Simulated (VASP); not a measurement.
# BeGa2 (P6/mmm) in VASP: further runs

BeGa2 is run at these levels: PBE; tasks: relaxation of cell and atoms, single point.

Everything below comes from runs of VASP 6.6.1. Logs are shortened: lines on timing, memory, paths and dates and some standing lists are left out, and cuts for length are marked.

## Step 1: The cell of the first run

The structure is hexagonal, space group P6/mmm (No. 191). Conventional cell: a = 4.281 Å, b = 4.281 Å, c = 2.722 Å, α = 90.00°, β = 90.00°, γ = 120.00°. Be (site symmetry 6/mmm) has 2 Be at 2.72 Å and 12 Ga at 2.82 Å within 3.6 Å. Within 3.3 Å of Ga (site symmetry -6m2) lie 5 Ga at 2.47 to 2.72 Å and 6 Be at 2.82 Å.

## Step 2: Relaxation of cell and atoms, PBE

Input file INCAR:

```
ALGO = Fast
EDIFF = 1E-7
EDIFFG = -0.04
ENCUT = 600
GGA = PE
IBRION = 2
ISIF = 3
ISMEAR = 0
LASPH = True
LCHARG = False
LREAL = False
LWAVE = False
NELM = 80
NSW = 90
PREC = Accurate
SIGMA = 0.1
```

Input file KPOINTS:

```
k-points
0
Gamma
  6 6 6
```

Input file POSCAR:

```
BeGa2
1.0
    4.2814731340      0.0000000000      0.0000000000
   -2.1407365670      3.7078644998      0.0000000000
    0.0000000000      0.0000000000      2.7216920133
Be Ga
1 2
Direct
    0.0000000000      0.0000000000      0.0000000000
    0.3333333333      0.6666666667      0.5000000000
    0.6666666667      0.3333333333      0.5000000000
```

Potentials or basis: VASP PAW PBE potentials, release 64 (Be, Ga_d).

Command:

```bash
$ cat potpaw_PBE.64/Be/POTCAR potpaw_PBE.64/Ga_d/POTCAR > POTCAR
$ mpirun -np 1 vasp_std > vasp.out
```

OUTCAR:

```text
EDIFF = 1E-7
   EDIFFG = -0.04
   ENCUT = 600
   GGA = PE
   IBRION = 2
   ISIF = 3
   ISMEAR = 0
   LASPH = True
   LREAL = False
   NELM = 80
   NSW = 90
   PREC = Accurate

 ion  position               nearest neighbor table
   1  0.000  0.000  0.000-
   2  0.333  0.667  0.500-   3 2.47   3 2.47   3 2.47
   3  0.667  0.333  0.500-   2 2.47   2 2.47   2 2.47

  LATTYP: Found a hexagonal cell.
 ALAT       =     4.2814731340
 C/A-ratio  =     0.6356905505

  Lattice vectors:

 A1 = (   4.2814731340,   0.0000000000,   0.0000000000)
 A2 = (  -2.1407365670,   3.7078644998,   0.0000000000)
 A3 = (   0.0000000000,   0.0000000000,   2.7216920133)

Analysis of symmetry for initial positions (statically):
=====================================================================
 Subroutine PRICEL returns:
 Original cell was already a primitive cell.

 Routine SETGRP: Setting up the symmetry group for a
 hexagonal supercell.

 Subroutine GETGRP returns: Found 24 space group operations
 (whereof 24 operations were pure point group operations)
 out of a pool of 24 trial point group operations.

The static configuration has the point symmetry D_6h.

Analysis of symmetry for dynamics (positions and initial velocities):
=====================================================================
 Subroutine PRICEL returns:
 Original cell was already a primitive cell.

 Routine SETGRP: Setting up the symmetry group for a
 hexagonal supercell.

 Subroutine GETGRP returns: Found 24 space group operations
 (whereof 24 operations were pure point group operations)
 out of a pool of 24 trial point group operations.

The dynamic configuration has the point symmetry D_6h.

 Subroutine INISYM returns: Found 24 space group operations
 (whereof 24 operations are pure point group operations),
 and found     1 'primitive' translations

----------------------------------------------------------------------------------------

                                     Primitive cell

  volume of cell :      43.2072

  direct lattice vectors                    reciprocal lattice vectors
     4.281473134  0.000000000  0.000000000     0.233564469  0.134848509  0.000000000
    -2.140736567  3.707864500  0.000000000     0.000000000  0.269697018  0.000000000
     0.000000000  0.000000000  2.721692013     0.000000000  0.000000000  0.367418501

  length of vectors
     4.281473134  4.281473134  2.721692013     0.269697018  0.269697018  0.367418501

  position of ions in fractional coordinates (direct lattice)
     0.000000000  0.000000000  0.000000000
     0.333333333  0.666666667  0.500000000
     0.666666667  0.333333333  0.500000000

  ion indices of the primitive-cell ions
   primitive index   ion index
                 1           1
                 2           2
                 3           3

----------------------------------------------------------------------------------------

 KPOINTS: k-points

Automatic generation of k-mesh.
 Grid dimensions read from file:
 generate k-points for:    6    6    6

 Generating k-lattice:

  Cartesian coordinates                     Fractional coordinates (reciprocal lattice)
     0.038927412  0.022474752  0.000000000     0.166666667 -0.000000000  0.000000000
     0.000000000  0.044949503  0.000000000     0.000000000  0.166666667  0.000000000
     0.000000000  0.000000000  0.061236417     0.000000000  0.000000000  0.166666667

  Length of vectors
     0.044949503  0.044949503  0.061236417

  Shift w.r.t. Gamma in fractional coordinates (k-lattice)
     0.000000000  0.000000000  0.000000000

 Subroutine IBZKPT returns following result:
 ===========================================

 Found     28 irreducible k-points:

 Following reciprocal coordinates:
            Coordinates               Weight
  0.000000  0.000000  0.000000      1.000000
  0.166667  0.000000  0.000000      6.000000
  0.333333 -0.000000  0.000000      6.000000
  0.500000 -0.000000  0.000000      3.000000
  0.166667  0.166667  0.000000      6.000000
  0.333333  0.166667  0.000000     12.000000
[... 16 lines left out ...]
  0.166667  0.000000  0.500000      6.000000
  0.333333 -0.000000  0.500000      6.000000
 [... further k-points ...]
   k-points           NKPTS =     28   k-points in BZ     NKDIM =     28   number of bands    NBANDS=     18
   number of dos      NEDOS =    301   number of ions     NIONS =      3
   total plane-waves  NPLWV =  31104
   dimension x,y,z NGX =    36 NGY =   36 NGZ =   24
   dimension x,y,z NGXF=    72 NGYF=   72 NGZF=   48
   ions per type =               1   2
   NGX,Y,Z   is equivalent  to a cutoff of  13.98, 13.98, 14.66 a.u.
   NGXF,Y,Z  is equivalent  to a cutoff of  27.96, 27.96, 29.32 a.u.
 SYSTEM =  unknown system
   PREC   = accura    normal or accurate (medium, high low for compatibility)
   ISTART =      0    job   : 0-new  1-cont  2-samecut
   ICHARG =      2    charge: 1-file 2-atom 10-const
   ISPIN  =      1    spin polarized calculation?
   LNONCOLLINEAR =      F non collinear calculations
   LSORBIT =      F    spin-orbit coupling
   LASPH  =      T    aspherical Exc in radial PAW
   ENCUT  =  600.0 eV  44.10 Ry    6.64 a.u.   8.55  8.55  5.44*2*pi/ulx,y,z
   NELM   =     80;   NELMIN=  2; NELMDL= -5     # of ELM steps
   EDIFF  = 0.1E-06   stopping-criterion for ELM
   LREAL  =      F    real-space projection
   EDIFFG = -.4E-01   stopping-criterion for IOM
   NSW    =     90    number of steps for IOM
   IBRION =      2    ionic relax: 0-MD 1-quasi-New 2-CG
   NFREE  =      1    steps in history (QN), initial steepest desc. (CG)
   ISIF   =      3    stress and relaxation
   ISYM   =      2    0-nonsym 1-usesym 2-fastsym
   POTIM  = 0.5000    time-step for ionic-motion
   TEBEG  =    0.0;   TEEND  =   0.0 temperature during run
   PSTRESS=    0.0 pullay stress
   NELECT =      28.0000    total number of electrons
   NUPDOWN=      -1.0000    fix difference up-down
   EMIN   =  10.00;   EMAX   =-10.00  energy-range for DOS
   EFERMI =   0.00;   METHOD = LEGACY
   ISMEAR =     0;   SIGMA  =   0.10  broadening in eV -4-tet -1-fermi 0-gaus
   EFERMI_NEDOS =   21; number of points for ismear=-14 and -15
   IALGO  =     68    algorithm
   IMIX   =      4    mixing-type and parameters
     AMIX     =   0.40;   BMIX     =  1.00
     AMIX_MAG =   1.60;   BMIX_MAG =  1.00
  volume/ion in A,a.u.               =      14.40        97.19
  Fermi-wavevector in a.u.,A,eV,Ry     =   1.416692  2.677160 27.307119  2.007017
  Thomas-Fermi vector in A             =   2.538000
   LORBIT       =      0    0 simple, 1 ext, 2 COOP (PROOUT), +10 PAW based schemes
   GGA     = PE    functional components
   LHFCALC =     F    Hartree Fock is set to
   AEXX    =    0.0000 exact exchange contribution
   IVDW    =     0    specifies the selected vdW correction
   LEPSILON=     F    determine dielectric tensor
   LRPA    =     F    only Hartree local field effects (RPA)
 conjugate gradient relaxation of ions
 non-spin polarized calculation
 RMM-DIIS sequential band-by-band and
 Gauss-broadening in eV      SIGMA  =   0.10
  energy-cutoff  :      600.00
  volume of cell :       43.21
 maximum number of plane-waves:      1462
 NGX is ok and might be reduce to    36

--------------------------------------- Ionic step        1  -------------------------------------------

 number of electron      28.0000012 magnetization

 Free energy of the ion-electron system (eV)
  ---------------------------------------------------
  ext. energy  EPLUGINS =         0.00000000
  ---------------------------------------------------
  free energy    TOTEN  =        -8.15323161 eV

  energy without entropy =       -8.14515479  energy(sigma->0) =       -8.14919320

------------------------ aborting loop because EDIFF is reached ----------------------------------------

  FORCE on cell =-STRESS in cart. coord.  units (eV):
  Direction    XX          YY          ZZ          XY          YZ          ZX
  --------------------------------------------------------------------------------------
  -------------------------------------------------------------------------------------
  Total        2.0334120      2.0334120      1.0930977      0.0000000     -0.0000000      0.0000000
  in kB       75.4014849     75.4014849     40.5334435      0.0000000     -0.0000000      0.0000000
  external PRESSURE =      63.7788044 kB  Pullay stress =       0.0000000 kB
[... 133 lines left out ...]
  energy  without entropy=       -8.2092852562  energy(sigma->0) =       -8.21429927

--------------------------------------- Ionic step        5  -------------------------------------------

 number of electron      28.0000001 magnetization

 Free energy of the ion-electron system (eV)
  ---------------------------------------------------
  ext. energy  EPLUGINS =         0.00000000
  ---------------------------------------------------
  free energy    TOTEN  =        -8.22002396 eV

  energy without entropy =       -8.21010192  energy(sigma->0) =       -8.21506294

 E-fermi :   5.8007     XC(G=0): -10.8791

 val. band max:        5.7448292248   @ k =   0.1667   0.1667   0.5000
 cond. band min:       5.8149175197   @ k =   0.3333   0.1667   0.1667
 fundamental gap:      0.0700882949
 Fermi energy:         5.8006792813

 k-point     1 :       0.0000    0.0000    0.0000
  band No.  band energies     occupation
      1      -9.4158      2.00000
      2      -9.1993      2.00000
      3      -9.1993      2.00000
      4      -9.1668      2.00000
      5      -9.0690      2.00000
      6      -9.0690      2.00000
[... 10 lines left out ...]
     17       6.3656      0.00000
     18      11.7725      0.00000
[... 466 lines left out ...]
      2      -9.2926      2.00000
      3      -9.2812      2.00000
      4      -9.2488      2.00000
      5      -9.1408      2.00000
      6      -9.0798      2.00000
[... 10 lines left out ...]
     17       8.0109      0.00000
     18       8.1483      0.00000

 [... further k-points ...]

------------------------ aborting loop because EDIFF is reached ----------------------------------------

  FORCE on cell =-STRESS in cart. coord.  units (eV):
  Direction    XX          YY          ZZ          XY          YZ          ZX
  --------------------------------------------------------------------------------------
  -------------------------------------------------------------------------------------
  Total       -0.0072983     -0.0072983     -0.0533402      0.0000000      0.0000000      0.0000000
  in kB       -0.2499923     -0.2499923     -1.8270913      0.0000000      0.0000000      0.0000000
  external PRESSURE =      -0.7756920 kB  Pullay stress =       0.0000000 kB
[... 18 lines left out ...]
  FREE ENERGIE OF THE ION-ELECTRON SYSTEM (eV)
  ---------------------------------------------------
  free  energy   TOTEN  =        -8.2200239588 eV

  energy  without entropy=       -8.2101019225  energy(sigma->0) =       -8.21506294

 reached required accuracy - stopping structural energy minimisation
```

It took 42 s on 1 thread of Intel Xeon 6975P-C (Granite Rapids), shared host; peak memory 0.18 GiB.

What came out:

* Free energy: -8.2200 eV
* Relaxed volume: 15.59 Å³/atom
* Relaxed cell: a = 4.407 Å, b = 4.407 Å, c = 2.781 Å, α = 90.00°, β = 90.00°, γ = 120.00°
* Space group after relaxing (to 0.1 Å): P6/mmm (No. 191)
* Energy gained by relaxing: 22.3 meV/atom
* Ionic steps: 5
* Pressure after relaxing: -0.1 GPa
* Band gap on the k mesh: zero (bands 14 and 15 overlap by 5.37 eV)

Step by step:
```tsv
step	energy change (eV)	largest force (eV/Å)	pressure (GPa)	volume (Å³)
1	0.0000	0.0000	6.38	43.21
2	-0.0656	0.0000	-0.32	46.89
3	-0.0661	0.0000	0.19	46.55
4	-0.0661	0.0000	0.10	46.62
5	-0.0668	0.0000	-0.08	46.77
```

Final structure:
```yaml
crystal:
  lattice:
    - [4.40715, 0.00000, 0.00000]
    - [-2.20357, 3.81670, 0.00000]
    - [0.00000, 0.00000, 2.78074]
  atoms:
    - { symbol: Be, position: [0.00000, 0.00000, 0.00000] }
    - { symbol: Ga, position: [0.33333, 0.66667, 0.50000] }
    - { symbol: Ga, position: [0.66667, 0.33333, 0.50000] }
```

Caveat: the k points lie up to 0.38 Å⁻¹ apart in the final cell, too coarse for converged energies and pressures of a metal.

## Step 3: Single point, PBE

This run uses another cell than the first one, of 15.56 Å³/atom.

Input file INCAR:

```
  ALGO = Fast
  EDIFF = 1E-6
  ENCUT = 520
  GGA = PE
  ISIF = 2
  ISMEAR = 0
  LASPH = True
  LCHARG = False
  LREAL = False
  LWAVE = False
  NBANDS = 21
  NELM = 60
  PREC = Accurate
  SIGMA = 0.1
```

Input file KPOINTS:

```
k-points
0
Gamma
  12 12 16
```

Input file POSCAR:

```
BeGa2
1.0
    4.5468750093      0.0000000000      0.0000000000
   -2.2734375047      3.9377092659      0.0000000000
    0.0000000000      0.0000000000      2.6071301276
Be Ga
1 2
Direct
    0.0000000000      0.0000000000      0.0000000000
    0.3333333333      0.6666666667      0.5000000000
    0.6666666667      0.3333333333      0.5000000000
```

Potentials or basis: VASP PAW PBE potentials, release 64 (Be, Ga_d).

Command:

```bash
$ cat potpaw_PBE.64/Be/POTCAR potpaw_PBE.64/Ga_d/POTCAR > POTCAR
$ mpirun -np 1 vasp_std > vasp.out
```

It took 51 s on 1 thread of Intel Xeon 6975P-C (Granite Rapids), shared host; peak memory 0.27 GiB.

The run converged. Its results:

| Property | Result |
| --- | --- |
| Free energy | -8.3065 eV |
| Pressure | 0.2 GPa |
| Band gap on the k mesh | zero (bands 14 and 15 overlap by 5.31 eV) |

Levels at points of the mesh, in eV from the Fermi level:
```tsv
k point	band 12	band 13	band 14	band 15	band 16	band 17
(0.00, 0.00, 0.00)	-2.76	-1.80	-1.80	-1.22	-1.22	-0.28
(0.50, 0.00, 0.00)	-8.42	-4.15	-3.35	4.50	5.38	5.42
(0.00, 0.00, 0.50)	-5.15	1.68	2.08	2.29	2.29	3.34
(0.50, 0.00, 0.50)	-3.92	-3.52	-2.02	0.66	0.78	1.98
```

## Step 4: Relaxation of cell and atoms, PBE

This run uses another cell than the first one, of 15.55 Å³/atom.

Input file INCAR:

```
ALGO = Fast
EDIFF = 1E-7
EDIFFG = -0.01
ENCUT = 600
GGA = PE
IBRION = 2
ISIF = 3
ISMEAR = 0
LASPH = True
LCHARG = False
LREAL = False
LWAVE = False
NELM = 60
NSW = 100
PREC = Accurate
SIGMA = 0.1
```

KPOINTS is that of step 3.

Input file POSCAR:

```
BeGa2
1.0
    4.4038052002      0.0000000000      0.0000000000
   -2.2019026001      3.8138071767      0.0000000000
    0.0000000000      0.0000000000      2.7773299850
Be Ga
1 2
Direct
    0.0000000000      0.0000000000      0.0000000000
    0.3333333333      0.6666666667      0.5000000000
    0.6666666667      0.3333333333      0.5000000000
```

Command:

```bash
$ cat potpaw_PBE.64/Be/POTCAR potpaw_PBE.64/Ga_d/POTCAR > POTCAR
$ mpirun -np 1 vasp_std > vasp.out
```

It took 3.4 min on 1 thread of Intel Xeon 6975P-C (Granite Rapids), shared host; peak memory 0.3 GiB.

The run converged. Its results:

```
Free energy                           : -8.3062 eV
Relaxed volume                        : 15.59 Å³/atom
Relaxed cell                          : a = 4.554 Å, b = 4.554 Å, c = 2.605 Å, α = 90.00°, β = 90.00°, γ = 120.00°
Space group after relaxing (to 0.1 Å) : P6/mmm (No. 191)
Energy gained by relaxing             : 26.5 meV/atom
Ionic steps                           : 4
Pressure after relaxing               : 0.0 GPa
Band gap on the k mesh                : zero (bands 14 and 15 overlap by 5.28 eV)
```

Stress tensor (GPa, compression positive):
```
-0.10  0.00  0.00
 0.00 -0.10  0.00
 0.00  0.00  0.09
```

The path:
| step | energy change (eV) | largest force (eV/Å) | pressure (GPa) | volume (Å³) |
| --- | --- | --- | --- | --- |
| 1 | 0.0000 | 0.0000 | 0.15 | 46.65 |
| 2 | -0.0451 | 0.0000 | -0.19 | 46.72 |
| 3 | -0.0645 | 0.0000 | 0.64 | 46.75 |
| 4 | -0.0795 | 0.0000 | -0.03 | 46.78 |

Final structure:
```
Be Ga
1.0
     4.55363    0.00000    0.00000
    -2.27682    3.94356    0.00000
     0.00000    0.00000    2.60485
Be Ga
1 2
Direct
  0.00000 0.00000 0.00000
  0.33333 0.66667 0.50000
  0.66667 0.33333 0.50000
```

Levels at points of the mesh, in eV from the Fermi level:
| k point | band 11 | band 12 | band 13 | band 14 | band 15 | band 16 | band 17 | band 18 |
| --- | --- | --- | --- | --- | --- | --- | --- | --- |
| (0.00, 0.00, 0.00) | -11.40 | -2.79 | -1.80 | -1.80 | -1.23 | -1.23 | -0.30 | 8.28 |
| (0.50, 0.00, 0.00) | -9.54 | -8.41 | -4.15 | -3.36 | 4.47 | 5.36 | 5.39 | 5.98 |
| (0.00, 0.00, 0.50) | -6.34 | -5.13 | 1.66 | 2.07 | 2.30 | 2.30 | 3.35 | 3.37 |
| (0.50, 0.00, 0.50) | -4.19 | -3.90 | -3.51 | -2.01 | 0.68 | 0.78 | 1.97 | 2.40 |

## Step 5: Overview

```tsv
task	cell	k mesh	cutoff (eV)	gap on the mesh (eV)	pressure (GPa)	relaxed volume (Å³/atom)
relaxation of cell and atoms	relaxed from a = 4.281, b = 4.281, c = 2.722 Å, angles 90.0, 90.0, 120.0°, 3 atoms	6 × 6 × 6	600	none	-0.1	15.59
single point	a = 4.547, b = 4.547, c = 2.607 Å, angles 90.0, 90.0, 120.0°, 3 atoms	12 × 12 × 16	520	none	0.2	-
relaxation of cell and atoms	relaxed from a = 4.404, b = 4.404, c = 2.777 Å, angles 90.0, 90.0, 120.0°, 3 atoms	12 × 12 × 16	600	none	0.0	15.59
```

Alike in all rows: level PBE; potentials or basis VASP PAW PBE potentials, release 64 (Be, Ga_d); no spin polarisation; smearing gaussian 0.1 eV.

Caveats: some runs use coarse meshes.

Absolute energies hang on the potentials; compare differences alone.

The gap in the log of VASP goes by the Fermi energy; the results here count the filled bands.